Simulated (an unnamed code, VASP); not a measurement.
# MgCd2Se3 in VASP and in the unnamed code

```
Mg Cd Se
1.0
     3.85896    0.00000    0.00000
     0.00000    3.85896    0.00000
     0.00000    0.00000   11.31456
Mg Cd Se
1 2 3
Direct
  0.50000 0.50000 0.00000
  0.50000 0.00000 0.59901
  0.00000 0.50000 0.40099
  0.50000 0.00000 0.35261
  0.00000 0.50000 0.64739
  0.00000 0.00000 0.00000
```

Change from the starting cell: species swapped into the Hf2GaSb3 type (P-4m2, No. 115).

Alike in both runs: functional PBE; k mesh 4 × 4 × 2; occupations gaussian, width 0.1 eV; no spin polarisation.

The unnamed code relaxed the structure, and its values are those at the end. VASP's run is a single point on that final structure, the one shown.

|  | VASP | unnamed code |
| --- | --- | --- |
| version | VASP 6.6.1 | unnamed code |
| potentials or method | VASP PAW PBE potentials, release 64 (Mg, Cd, Se) | scalar-relativistic, plane waves, PAW |
| plane-wave cutoff (eV) | 520 | 420 |
| valence electrons in the cell | 44 | 98 |

The unnamed code gave:

```
gap on the k mesh at the Fermi level (eV) : 0.31
least direct gap on the mesh (eV)         : 0.46
pressure (GPa)                            : 0.1
rms of the force components (eV/Å)        : 0.008
```

Q: What did VASP give for the same quantities?

A: gap on the k mesh at the Fermi level (eV): 0.30; least direct gap on the mesh (eV): 0.45; pressure (GPa): 0.3; rms of the force components (eV/Å): 0.022.

VASP's potentials hold 44 valence electrons a cell and the unnamed code's 98, so a difference there can come from the potentials and not from the codes.

How long it took:

- unnamed code: 264 s of wall time on 1 thread of an Intel Xeon at 2.5 GHz (Skylake/Cascade Lake), started by `dft run input.yaml --threads 1 --pin off --max-ram 2560MiB --backend cpu --events-out ev --progress --plain --runs-dir out`.

Each run was timed once on a host shared with other jobs, which can slow it. The unnamed code's time covers its whole relaxation, of 15 steps. The unnamed code was a development build. These times show the scale of the cost.
